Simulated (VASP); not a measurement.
**AlAs: single point with PBE+D3(BJ)**

AlAs, a slab with vacuum:

```
Al As
1.0
     4.03816    0.00000    0.00000
    -2.01908    3.49715    0.00000
     0.00000    0.00000   18.41728
Al As
2 2
Direct
  0.33333 0.66667 0.26924
  0.77778 0.22222 0.48635
  0.66667 0.33333 0.24434
  0.44444 0.55556 0.46145
```

This cell differs from its parent crystal: layers slid over each other.

| Quantity | Value |
| --- | --- |
| Program | VASP 6.6.1 |
| Task | single point |
| Functional | PBE |
| Dispersion | D3(BJ) |
| Potentials or basis | VASP PAW PBE potentials, release 64 (Al, As) |
| Cutoff | 400 eV |
| k mesh | 9 × 9 × 1 |
| Occupations | gaussian, width 0.05 eV |
| Spin | no spin polarisation |
| Dipole correction | yes |
| Further INCAR settings | ALGO = Normal; EDIFF = 1e-06; NBANDS = 16; NELMDL = -8 |

```
Largest force              : 0.239 eV/Å
Band gap on the k mesh     : 0.93 eV (least direct gap 1.06 eV)
Dispersion energy per atom : -0.185 eV
```

Forces on the atoms (eV/Å):
```
Al   0.016 -0.009  0.239
Al   0.013 -0.007 -0.081
As   0.080 -0.046 -0.027
As  -0.109  0.063 -0.130
```

Levels at points of the mesh, in eV from the valence-band top:
```tsv
k point	band 6	band 7	band 8	band 9	band 10	band 11
(0.00, 0.00, 0.00)	-1.52	-0.48	-0.48	0.93	1.92	2.85
```

Wall time 3 min on 1 thread of Intel Xeon 8481C, with other jobs on the host, peak memory 0.32 GiB.

Caveat: the cell differs from its parent crystal (layers slid over each other).
